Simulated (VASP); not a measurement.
# AlN (P6_3mc) in VASP: notebook, part 2 of 2

VASP 6.6.1.

### 4 Relaxation of cell and atoms, PBEsol

File INCAR:

```
PREC = Accurate
ENCUT = 600
EDIFF = 1E-7
ISMEAR = 0
SIGMA = 0.02
LREAL = False
LASPH = True
NELM = 120
ALGO = Normal
ISIF = 3
LWAVE = False
LCHARG = False
GGA = PS
IBRION = 2
NSW = 80
EDIFFG = -0.01
GGA_COMPAT = False
NELMIN = 4
```

File KPOINTS:

```
regular mesh
0
Gamma
  12 12 6
```

File POSCAR:

```
AlN
1.0
    3.1138735468      0.0000000000      0.0000000000
   -1.5569367734      2.6966935957      0.0000000000
    0.0000000000      0.0000000000      4.9831607605
Al N
2 2
Direct
    0.6666666667      0.3333333333      0.4964886595
    0.3333333333      0.6666666667     -0.0035113405
    0.6666666667      0.3333333333      0.8785123405
    0.3333333333      0.6666666667      0.3785123405
```

Potentials or basis: VASP PAW PBE potentials, release 64 (Al, N).

On the command line:

```bash
$ cat potpaw_PBE.64/Al/POTCAR potpaw_PBE.64/N/POTCAR > POTCAR
$ mpirun -np 1 vasp_std > vasp.out
```

OUTCAR:

```text
PREC = Accurate
   ENCUT = 600
   EDIFF = 1E-7
   ISMEAR = 0
   LREAL = False
   LASPH = True
   NELM = 120
   ISIF = 3
   GGA = PS
   IBRION = 2
   NSW = 80
   EDIFFG = -0.01
   NELMIN = 4

 ion  position               nearest neighbor table
   1  0.667  0.333  0.496-   4 1.89   4 1.89   4 1.89   3 1.90   2 3.07   2 3.07   2 3.07   2 3.07
                             2 3.07   2 3.07
   2  0.333  0.667  0.996-   3 1.89   3 1.89   3 1.89   4 1.90   1 3.07   1 3.07   1 3.07   1 3.07
                             1 3.07   1 3.07
   3  0.667  0.333  0.879-   2 1.89   2 1.89   2 1.89   1 1.90
   4  0.333  0.667  0.379-   1 1.89   1 1.89   1 1.89   2 1.90

  LATTYP: Found a hexagonal cell.
 ALAT       =     3.1138735468
 C/A-ratio  =     1.6003092886

  Lattice vectors:

 A1 = (   3.1138735468,   0.0000000000,   0.0000000000)
 A2 = (  -1.5569367734,   2.6966935957,   0.0000000000)
 A3 = (   0.0000000000,   0.0000000000,   4.9831607605)

Analysis of symmetry for initial positions (statically):
=====================================================================
 Subroutine PRICEL returns:
 Original cell was already a primitive cell.
[... 236 lines left out ...]
      2      -6.9226      2.00000
      3       0.0074      2.00000
      4       5.1847      2.00000
      5       5.1847      2.00000
      6       5.8394      2.00000
      7       5.8394      2.00000
      8       6.0644      2.00000
      9      10.1876      0.00000
     10      12.6223      0.00000
     11      16.5673      0.00000
     12      17.0918      0.00000
[... 331 lines left out ...]
 k-point    24 :       0.3333    0.0000    0.1667
  band No.  band energies     occupation
      1      -7.7654      2.00000
      2      -6.5093      2.00000
      3       1.1019      2.00000
      4       2.0804      2.00000
      5       2.6917      2.00000
      6       4.2675      2.00000
      7       5.2616      2.00000
      8       5.3946      2.00000
      9      11.7936      0.00000
     10      12.5897      0.00000
     11      14.4574      0.00000
     12      16.1309      0.00000

 [... further k-points ...]
[... 5 lines left out ...]
  --------------------------------------------------------------------------------------
  -------------------------------------------------------------------------------------
  Total        0.0349957      0.0349957      0.0315401      0.0000000      0.0000000      0.0000000
  in kB        1.3417962      1.3417962      1.2093017      0.0000000      0.0000000      0.0000000
  external PRESSURE =       1.2976314 kB  Pullay stress =       0.0000000 kB

 VOLUME and BASIS-vectors are now :
 -----------------------------------------------------------------------------
  energy-cutoff  :      600.00
  volume of cell :       41.79
      direct lattice vectors                 reciprocal lattice vectors
     3.112366512  0.000000000  0.000000000     0.321298920  0.185502018 -0.000000000
    -1.556183256  2.695388465 -0.000000000    -0.000000000  0.371004036  0.000000000
     0.000000000 -0.000000000  4.981113531    -0.000000000  0.000000000  0.200758323

 POSITION                                       TOTAL-FORCE (eV/Angst)
 -----------------------------------------------------------------------------------
      1.55618      0.89846      2.47311         0.000000     -0.000000      0.000140
     -0.00000      1.79693      4.96367         0.000000     -0.000000      0.000140
      1.55618      0.89846      4.37593        -0.000000      0.000000     -0.000140
     -0.00000      1.79693      1.88537        -0.000000      0.000000     -0.000140
 -----------------------------------------------------------------------------------
    total drift:                               -0.000000      0.000000      0.000242

  FREE ENERGIE OF THE ION-ELECTRON SYSTEM (eV)
  ---------------------------------------------------
  free  energy   TOTEN  =       -31.3157375474 eV

  energy  without entropy=      -31.3157375474  energy(sigma->0) =      -31.31573755

 reached required accuracy - stopping structural energy minimisation
```

It took 29 s on 1 thread of Intel Xeon 6975P-C (Granite Rapids), shared host; peak memory 0.19 GiB.

Results:

* Free energy: -31.3157 eV
* Relaxed volume: 10.45 Å³/atom
* Relaxed cell: a = 3.112 Å, b = 3.112 Å, c = 4.981 Å, α = 90.00°, β = 90.00°, γ = 120.00°
* Space group after relaxing (to 0.1 Å): P6_3mc (No. 186)
* Energy gained by relaxing: 0.0 meV/atom
* Ionic steps: 2
* Pressure after relaxing: 0.1 GPa
* Band gap on the k mesh: 4.12 eV

Final structure:
```
CELL_PARAMETERS angstrom
3.11237 0.00000 0.00000
-1.55618 2.69539 0.00000
0.00000 0.00000 4.98111
ATOMIC_POSITIONS crystal
Al 0.66667 0.33333 0.49650
Al 0.33333 0.66667 0.99650
N 0.66667 0.33333 0.87850
N 0.33333 0.66667 0.37850
```

Levels at points of the mesh, in eV from the valence-band top:
```tsv
k point	band 4	band 5	band 6	band 7	band 8	band 9	band 10	band 11	band 12
(0.00, 0.00, 0.00)	-0.88	-0.88	-0.22	-0.22	0.00	4.12	6.56	10.50	11.03
(0.50, 0.00, 0.00)	-4.20	-3.38	-2.12	-1.81	-0.70	5.67	5.68	8.08	10.16
(0.00, 0.00, 0.50)	-3.36	-0.56	-0.56	-0.56	-0.56	6.38	6.38	10.21	10.21
(0.50, 0.00, 0.50)	-5.66	-1.49	-1.49	-1.38	-1.38	5.18	5.18	9.13	9.13
```

Caveat: the PAW data sets were made with another functional, which shifts forces and pressure a little.

### 5 Overview

| task | cell | k mesh | smearing | gap on the mesh (eV) | pressure (GPa) | relaxed volume (Å³/atom) |
| --- | --- | --- | --- | --- | --- | --- |
| single point | a = 3.114, b = 3.114, c = 4.983 Å, angles 90.0, 90.0, 120.0°, 4 atoms, atomic positions A | 12 × 12 × 6 | gaussian 0.02 eV | 4.11 | -0.2 | - |
| relaxation of cell and atoms | relaxed from a = 3.503, b = 3.503, c = 5.751 Å, angles 90.0, 90.0, 120.0°, 4 atoms, atomic positions B | 6 × 6 × 4 | gaussian 0.1 eV | 4.11 | 0.0 | 10.46 |
| relaxation of cell and atoms | relaxed from a = 3.114, b = 3.114, c = 4.983 Å, angles 90.0, 90.0, 120.0°, 4 atoms, atomic positions A | 12 × 12 × 6 | gaussian 0.02 eV | 4.12 | 0.1 | 10.45 |

Alike in all rows: level PBEsol; potentials or basis VASP PAW PBE potentials, release 64 (Al, N); no spin polarisation; cutoff (eV) 600.

Caveats: the PAW data sets were made with another functional, which shifts forces and pressure a little; the volume moved by over 15 % at a fixed basis, so the end points are rough (at least some runs).

Absolute energies hang on the potentials; compare differences alone.
